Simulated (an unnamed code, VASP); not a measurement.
Two plane-wave programs on Al2W3

```
CELL_PARAMETERS angstrom
-1.58500 1.58500 7.92000
1.58500 -1.58500 7.92000
1.58500 1.58500 -7.92000
ATOMIC_POSITIONS crystal
Al 0.20000 0.20000 0.00000
Al 0.80000 0.80000 0.00000
W 0.00000 0.00000 0.00000
W 0.40000 0.40000 0.00000
W 0.60000 0.60000 0.00000
```

Alike in both runs: task relaxation of cell and atoms; functional PBE; k mesh 7 × 7 × 7; occupations gaussian, width 0.2 eV; no spin polarisation.

```csv
,VASP,unnamed code
version,VASP 6.6.1,unnamed code
potentials or method,"VASP PAW PBE potentials, release 64 (Al, W_sv)","scalar-relativistic, plane waves, PAW"
plane-wave cutoff (eV),600,420
valence electrons in the cell,48,48
```

|  | VASP | unnamed code | unnamed code less VASP |
| --- | --- | --- | --- |
| gap on the k mesh at the Fermi level, each at its own relaxed structure (eV) | none | none | - |
| relaxed volume (Å³/atom) | 15.71 | 15.68 | -0.031 |
| relaxed length of the cell vector where the two differ most in proportion (Å) | 7.899 | 7.879 | -0.0199 |

A gap of «none» marks a metal or a gap that the smearing closes.

Spin-orbit coupling is off throughout.

Run times:

- unnamed code: 25 s of wall time on 1 thread of an Intel Xeon Platinum 8259CL (Skylake/Cascade Lake), started by `dft run input.yaml --threads 1 --pin off --max-ram 2560MiB --backend cpu --events-out ev --progress --plain --runs-dir out`.

Each time is that of a single run on a shared host, so it is rough. The unnamed code's time covers its whole relaxation, of 5 steps. The unnamed code was a development build.
